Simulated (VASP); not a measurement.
Set up this calculation in VASP 6.6.1, as the native input.

```yaml
Task: single point
Functional: LDA
Potentials_or_basis: VASP PAW LDA potentials, release 64 (As)
Cutoff: 400 eV
k_mesh: 12 × 12 × 1
Occupations: gaussian, width 0.03 eV
Spin: no spin polarisation
Dipole_correction: yes
Further_INCAR_settings: ALGO = Normal; EDIFF = 1e-06; NBANDS = 12; NELMDL = -8
```

The structure of As lies in POSCAR:

```
As
1.0
    3.5128969200      0.0000000000      0.0000000000
   -1.7564484600      3.0422579736      0.0000000000
    0.0000000000      0.0000000000     26.6000000028
As
2
Direct
    0.3333333333      0.6666666667      0.2634995726
    0.6666666667      0.3333333333      0.3154477957
```

These files were run (other wordings do the same):

INCAR

```
PREC = Accurate
ENCUT = 400
EDIFF = 1E-6
ISMEAR = 0
SIGMA = 0.03
LREAL = F
LASPH = T
NELM = 120
ALGO = Normal
ISIF = 2
LWAVE = F
LCHARG = T
LDIPOL = T
IDIPOL = 3
DIPOL = 0.5 0.5 0.289
GGA = CA
LELF = T
LVHAR = T
LVACPOTAV = T
NBANDS = 12
GGA_COMPAT = F
NELMDL = -8
```

KPOINTS

```
regular mesh
0
Gamma
  12 12 1
```

Potentials or basis: VASP PAW LDA potentials, release 64 (As).

Run with:

```bash
$ cat potpaw_LDA.64/As/POTCAR > POTCAR
$ mpirun -np 1 vasp_std > vasp.out
```

It gave:

The largest force is 0.131 eV/Å and the band gap on the k mesh is 1.43 eV (least direct gap 2.11 eV).

It took 58 s on 1 thread of Intel Xeon 8481C, with other jobs on the host, peak memory 0.24 GiB.
